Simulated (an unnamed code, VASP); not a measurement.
**NiO2 in VASP and in the unnamed code**

Contents of POSCAR:

```
NiO2
1.0
    2.6894220435      0.0000000000      0.0000000000
   -1.3447110217      2.3291078111      0.0000000000
    0.0000000000      0.0000000000      4.9092258545
Ni O
1 2
Direct
    0.0000000000      0.0000000000      0.5000000000
    0.6666666667      0.3333333333      0.7038965371
    0.3333333333      0.6666666667      0.2961034629
```

INCAR.step1

```
PREC = Accurate
ENCUT = 770
ISMEAR = 0
SIGMA = 0.05
LREAL = False
LASPH = True
NELM = 120
NBANDS = 22
GGA = PE
ALGO = Normal
EDIFF = 1E-5
LWAVE = True
LCHARG = False
GGA_COMPAT = False
```

File INCAR.step2:

```
PREC = Accurate
ENCUT = 770
EDIFF = 1E-6
ISMEAR = 0
SIGMA = 0.05
LREAL = False
LASPH = True
NELM = 120
ALGO = Normal
ISIF = 2
LWAVE = False
LCHARG = False
METAGGA = R2SCAN
LMIXTAU = True
NBANDS = 22
ISTART = 1
GGA_COMPAT = False
```

KPOINTS

```
Automatic mesh
0
Gamma
  12 12 8
```

Input for the unnamed code:

```yaml
crystal:
  lattice:
    - [2.6894220435, 0.0, 0.0]
    - [-1.3447110217, 2.3291078111, 0.0]
    - [0.0, 0.0, 4.9092258545]
  atoms:
    - { symbol: Ni, position: [0.0, 0.0, 0.5] }
    - { symbol: O, position: [0.6666666667, 0.3333333333, 0.7038965371] }
    - { symbol: O, position: [0.3333333333, 0.6666666667, 0.2961034629] }
basis:
  ecutwfc: 500
kpoints:
  mp_grid: { grid: [12, 12, 8] }
hamiltonian:
  xc: r2scan
scf:
  occupations: { method: gaussian, width: 0.05 }
output:
  forces: true
  stress: true
  eigenvalues: true
```

Alike in both runs: task single point; functional r2SCAN; k mesh 12 × 12 × 8; occupations gaussian, width 0.05 eV; no spin polarisation.

|  | VASP | unnamed code |
| --- | --- | --- |
| version | VASP 6.6.1 | unnamed code |
| potentials or method | VASP PAW PBE potentials, release 64 (Ni_sv_GW, O) | scalar-relativistic, plane waves, PAW |
| plane-wave cutoff (eV) | 770 | 500 |
| valence electrons in the cell | 30 | 30 |

|  | VASP | unnamed code | unnamed code less VASP |
| --- | --- | --- | --- |
| gap on the k mesh at the Fermi level (eV) | 1.66 | 1.68 | +0.024 |
| least direct gap on the mesh (eV) | 1.83 | 1.86 | +0.022 |
| pressure (GPa) | 6.6 | 5.8 | -0.81 |
| traceless stress, the component that is largest in VASP (GPa) | -11.86 | -11.46 | +0.400 |
| rms of the force components (eV/Å) | 0.203 | 0.241 | +0.0378 |

VASP's potentials were made for PBE, not for r2SCAN. Atom by atom the forces differ by 0.038 eV/Å (rms over components).

Time and hardware:

- unnamed code: 32 s of wall time on 1 thread of an AMD EPYC (Zen 3), started by `dft run input.yaml --threads 1 --pin off --max-ram 2560MiB --backend cpu --events-out ev --progress --plain --runs-dir out`.

Each time is that of a single run on a shared host, so it is rough. A run may also have computed things that aren't shown. The unnamed code was a development build. These times show the scale of the cost.
